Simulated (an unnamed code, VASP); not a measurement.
## One calculation of NiMoIrPdW, two programs

Contents of INCAR:

```
PREC     = Accurate       # precision mode
ENCUT    = 600            # plane-wave cutoff, eV
EDIFF    = 1E-6           # SCF threshold, eV
ISMEAR   = 0              # smearing method
SIGMA    = 0.2            # smearing width, eV
LREAL    = False          # projectors in reciprocal space
LASPH    = True           # aspherical terms in the spheres
NELM     = 120            # most SCF steps
ALGO     = Normal         # electronic algorithm
ISIF     = 2              # what is computed and relaxed
LWAVE    = False          # write WAVECAR
LCHARG   = True           # write CHGCAR
GGA      = PE             # functional
LELF     = True           # ELF
LVHAR    = True         
NBANDS   = 68             # bands
GGA_COMPAT= False
```

File KPOINTS:

```
regular mesh
0
Gamma
  8 8 1
```

POSCAR

```
NiMoIrPdW
1.0
    2.3446012879     -1.4313806833      0.0090632340
    2.3446012879      1.4313806833      0.0090632340
    0.2771938029      0.0000000000     21.8656098900
Ni Mo Pd Ir W
2 2 2 2 2
Direct
    0.3507607904      0.3507607904      0.1476244134
    0.8507607904      0.8507607904      0.6476244134
    0.8616972434      0.8616972434      0.4560358518
    0.3616972434      0.3616972434      0.9560358518
    0.0020223106      0.0020223106      0.2453035648
    0.5020223106      0.5020223106      0.7453035648
    0.6958174655      0.6958174655      0.0540078028
    0.1958174655      0.1958174655      0.5540078028
    0.3397021902      0.3397021902      0.3470283673
    0.8397021902      0.8397021902      0.8470283673
```

Input for the unnamed code:

```yaml
crystal:
  lattice:
    - [2.3446012879, -1.4313806833, 0.009063234]
    - [2.3446012879, 1.4313806833, 0.009063234]
    - [0.2771938029, 0.0, 21.86560989]
  atoms:
    - { symbol: Ni, position: [0.3507607904, 0.3507607904, 0.1476244134] }
    - { symbol: Ni, position: [0.8507607904, 0.8507607904, 0.6476244134] }
    - { symbol: Mo, position: [0.8616972434, 0.8616972434, 0.4560358518] }
    - { symbol: Mo, position: [0.3616972434, 0.3616972434, 0.9560358518] }
    - { symbol: Pd, position: [0.0020223106, 0.0020223106, 0.2453035648] }
    - { symbol: Pd, position: [0.5020223106, 0.5020223106, 0.7453035648] }
    - { symbol: Ir, position: [0.6958174655, 0.6958174655, 0.0540078028] }
    - { symbol: Ir, position: [0.1958174655, 0.1958174655, 0.5540078028] }
    - { symbol: W, position: [0.3397021902, 0.3397021902, 0.3470283673] }
    - { symbol: W, position: [0.8397021902, 0.8397021902, 0.8470283673] }
basis:
  ecutwfc: 420
kpoints:
  mp_grid: { grid: [8, 8, 1] }
hamiltonian:
  xc: pbe
scf:
  occupations: { method: gaussian, width: 0.2 }
  lower_state_search: "off"
output:
  forces: true
  stress: true
  eigenvalues: true
```

Alike in both runs: task single point; functional PBE; k mesh 8 × 8 × 1; occupations gaussian, width 0.2 eV; no spin polarisation.

```csv
,VASP,unnamed code
version,VASP 6.6.1,unnamed code
potentials or method,"VASP PAW PBE potentials, release 64 (Ni, Mo_sv, Pd, Ir, W_sv)","scalar-relativistic, plane waves, PAW"
plane-wave cutoff (eV),600,420
valence electrons in the cell,114,162
```

|  | VASP | unnamed code | unnamed code less VASP |
| --- | --- | --- | --- |
| gap on the k mesh at the Fermi level (eV) | none | none | - |
| pressure (GPa) | 0.3 | 0.0 | -0.35 |
| traceless stress, the component that is largest in VASP (GPa) | -0.87 | -0.93 | -0.055 |
| rms of the force components (eV/Å) | 0.038 | 0.036 | -0.0023 |

Atom by atom the forces differ by 0.008 eV/Å (rms over components). A gap of «none» marks a metal or a gap that the smearing closes. The functional is the same, so the differences come from potentials, cutoffs and numerics. VASP's potentials hold 114 valence electrons a cell and the unnamed code's 162, so a difference there can come from the potentials and not from the codes.

Neither program's run includes spin-orbit coupling.

Time and hardware:

- unnamed code: 15 s of wall time on 1 thread of an Intel Xeon 6975P-C (Granite Rapids), started by `dft run input.yaml --threads 1 --pin off --max-ram 2816MiB --backend cpu --events-out ev --progress --plain --runs-dir out`.

Each run was timed once on a host shared with other jobs, which can slow it. A run may also have computed things that aren't shown. The unnamed code was a development build.
